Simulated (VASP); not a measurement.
## TiH3: single point with PBE

TiH3:

```
CELL_PARAMETERS angstrom
3.16550 0.00000 0.00000
-1.58275 2.74140 0.00000
0.00000 0.00000 5.58508
ATOMIC_POSITIONS crystal
Ti 0.33333 0.66667 0.25000
Ti 0.66667 0.33333 0.75000
H 0.33333 0.66667 0.59397
H 0.33333 0.66667 0.90603
H 0.66667 0.33333 0.40603
H 0.66667 0.33333 0.09397
H 0.00000 0.00000 0.25000
H 0.00000 0.00000 0.75000
```

```
Program             : VASP 6.6.1
Task                : single point
Functional          : PBE
Potentials or basis : VASP PAW PBE potentials, release 64 (Ti_sv, H)
Cutoff              : 500 eV
k mesh              : 12 × 12 × 8
Occupations         : methfessel-paxton, width 0.1 eV
Spin                : no spin polarisation
```

The pressure is -0.2 GPa and the band gap on the k mesh is zero (bands 15 and 16 overlap by 1.11 eV).

Forces in eV/Å, atoms in the order of the input:
```
Ti   0.000  0.000  0.000
Ti   0.000  0.000  0.000
H    0.000  0.000 -0.003
H    0.000  0.000  0.003
H    0.000  0.000  0.003
H    0.000  0.000 -0.003
H    0.000  0.000  0.000
H    0.000  0.000  0.000
```

Levels at points of the mesh, in eV from the Fermi level:
| k point | band 12 | band 13 | band 14 | band 15 | band 16 | band 17 | band 18 | band 19 |
| --- | --- | --- | --- | --- | --- | --- | --- | --- |
| (0.00, 0.00, 0.00) | -3.17 | -0.55 | -0.55 | -0.32 | -0.32 | 0.68 | 0.68 | 0.71 |
| (0.50, 0.00, 0.00) | -5.08 | -4.76 | -4.46 | -0.22 | 0.90 | 1.66 | 1.73 | 1.80 |
| (0.00, 0.00, 0.50) | -4.80 | -0.53 | -0.53 | -0.53 | -0.53 | 0.86 | 0.86 | 1.25 |
| (0.50, 0.00, 0.50) | -6.26 | -4.77 | -4.77 | 0.54 | 0.54 | 1.13 | 1.13 | 1.86 |

It used 120 s of CPU time on 1 thread of Intel Xeon 8481C (shared host).
